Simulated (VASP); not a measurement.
Runs of VASP 6.6.1 on Si3N4. The structure is that of space group Fd-3m (No. 227), or close to it. The cells are those of the table. 

```csv
task,cell,k mesh,cutoff (eV),smearing,gap on the mesh (eV),pressure (GPa),relaxed volume (Å³/atom),largest force (eV/Å)
single point,"a = 5.437 Å, angles 60.0°, 14 atoms",4 × 4 × 4,520,gaussian 0.1 eV,(a),0.9,-,0.02
relaxation of cell and atoms,"relaxed from a = 5.507 Å, angles 60.0°, 14 atoms",4 × 4 × 4,600,gaussian 0.1 eV,3.37,0.1,8.14,-
single point,"a = 5.438 Å, angles 60.0°, 14 atoms",6 × 6 × 6,520,gaussian 0.02 eV,3.35,(b),-,0.01
single point,"a = 5.507 Å, angles 60.0°, 14 atoms",4 × 4 × 4,520,gaussian 0.1 eV,3.22,-10.6,-,0.11
relaxation of cell and atoms,"relaxed from a = 5.437 Å, angles 60.0°, 14 atoms",6 × 6 × 6,600,gaussian 0.02 eV,3.34,0.0,8.14,-
```

Alike in all rows: level LDA; potentials or basis VASP PAW LDA potentials, release 64 (Si, N); no spin polarisation.

Task: Fill in the values left out.

Result: (a) 3.38; (b) 0.7.

Caveats: the cell stands under tension (at least some runs).

A k mesh can miss the band edges.

Wall times with 14 atoms in the input: LDA single point (3 runs), 37 to 68 s each; LDA cell relaxation (2 runs), 3 to 4.2 min each. They ran on one MPI rank of Intel Xeon 8481C. Launch command: `mpirun -np 1 vasp_std > vasp.out`. This isn't a like-for-like benchmark. The hosts were shared, so the times are rough.
